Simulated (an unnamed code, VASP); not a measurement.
W2CN4: VASP beside the unnamed code

```xyz
14
Lattice="0.0000 4.0487 4.0487 4.0487 0.0000 4.0487 4.0487 4.0487 0.0000" Properties=species:S:1:pos:R:3 pbc="T T T"
W     3.0365    5.0608    3.0365
W     3.0365    3.0365    5.0608
W     5.0608    3.0365    3.0365
W     5.0608    5.0608    5.0608
C     0.0000    0.0000    0.0000
C     2.0243    2.0243    2.0243
N     4.9376    4.9376    7.2084
N     4.9376    7.2084    4.9376
N     7.2084    4.9376    4.9376
N     7.2084    7.2084    7.2084
N     5.1841    2.9133    5.1841
N     5.1841    5.1841    2.9133
N     2.9133    2.9133    2.9133
N     2.9133    5.1841    5.1841
```

Alike in both runs: functional PBE; k mesh 8 × 8 × 8; occupations gaussian, width 0.1 eV; no spin polarisation.

The unnamed code relaxed the structure, and its values are those at the end. VASP's run is a single point on that final structure, the one shown.

```csv
,VASP,unnamed code
version,VASP 6.6.1,unnamed code
potentials or method,"VASP PAW PBE potentials, release 64 (W_sv, C, N)","scalar-relativistic, plane waves, PAW"
plane-wave cutoff (eV),600,420
valence electrons in the cell,104,104
```

```csv
,VASP,unnamed code,unnamed code less VASP
gap on the k mesh at the Fermi level (eV),none,none,-
pressure (GPa),-18.2,-19.0,-0.77
rms of the force components (eV/Å),0.022,0.000,-0.0217
```

A gap of «none» marks a metal or a gap that the smearing closes. With one functional, cell and mesh, what is left measures potentials, basis and numerics. The unnamed code's warnings: stress scf threshold loose.

Neither program's run includes spin-orbit coupling.

Cost of the runs:

|  | VASP | unnamed code |
| --- | --- | --- |
| wall time | not given | 53 s |
| run on | 1 core | 1 thread |
| processor | virtual AMD Turin | AMD EPYC 7R43 (Zen 3) |
| launch command | `mpirun -np 1 vasp_std > vasp.out` | `dft run input.yaml --threads 1 --pin off --max-ram 2560MiB --backend cpu --events-out ev --progress --plain --runs-dir out` |

Each time is that of a single run on a shared host, so it is rough. The unnamed code's time covers its whole relaxation, of 3 steps. The unnamed code was a development build.
